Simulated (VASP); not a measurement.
Here is a VASP 6.6.1 calculation.

POSCAR

```
Si
1.0
   -1.6269149300      1.6269149300      1.3203298500
    1.6269149300     -1.6269149300      1.3203298500
    1.6269149300      1.6269149300     -1.3203298500
Si
1
Direct
    0.0000000000      0.0000000000      0.0000000000
```

INCAR.step1

```
PREC = Accurate
ENCUT = 520
EDIFF = 1E-5
ISMEAR = -1
SIGMA = 0.05
LREAL = F
LASPH = T
NELM = 60
ALGO = Normal
ISIF = 2
LWAVE = T
GGA = PE
NBANDS = 8
```

INCAR.step2

```
PREC = Accurate
ENCUT = 520
EDIFF = 1E-6
ISMEAR = -1
SIGMA = 0.05
LREAL = F
LASPH = T
NELM = 60
ALGO = Normal
ISIF = 2
LWAVE = F
LCHARG = T
GGA = PS
LHFCALC = T
AEXX = 0.25
PRECFOCK = Normal
LELF = T
LVHAR = T
ISTART = 1
NBANDS = 8
```

KPOINTS

```
Automatic mesh
0
Gamma
  7 7 7
```

Potentials or basis: VASP PAW PBE potentials, release 64 (Si).

Run with:

```sh
$ cat potpaw_PBE.64/Si/POTCAR > POTCAR
$ cp INCAR.step1 INCAR
$ mpirun -np 1 vasp_std > vasp.out
$ cp INCAR.step2 INCAR
$ mpirun -np 1 vasp_std > vasp.out
```

Estimate the band gap on the k mesh.

zero (bands 2 and 3 overlap by 14.89 eV).

Predict the pressure.

-0.5 GPa.

Stress tensor (GPa, compression positive):
```
 0.15  0.00  0.00
 0.00  0.15  0.00
 0.00  0.00 -1.88
```

Caveat: the k points lie up to 0.44 Å⁻¹ apart, too coarse for converged energies and pressures of a metal; the PAW data sets were made with another functional, which shifts forces and pressure a little.

Run time: the VASP run behind this took 3.1 min of wall time on one MPI rank of AMD EPYC 9R45 (Zen 5). The host was shared with other jobs.
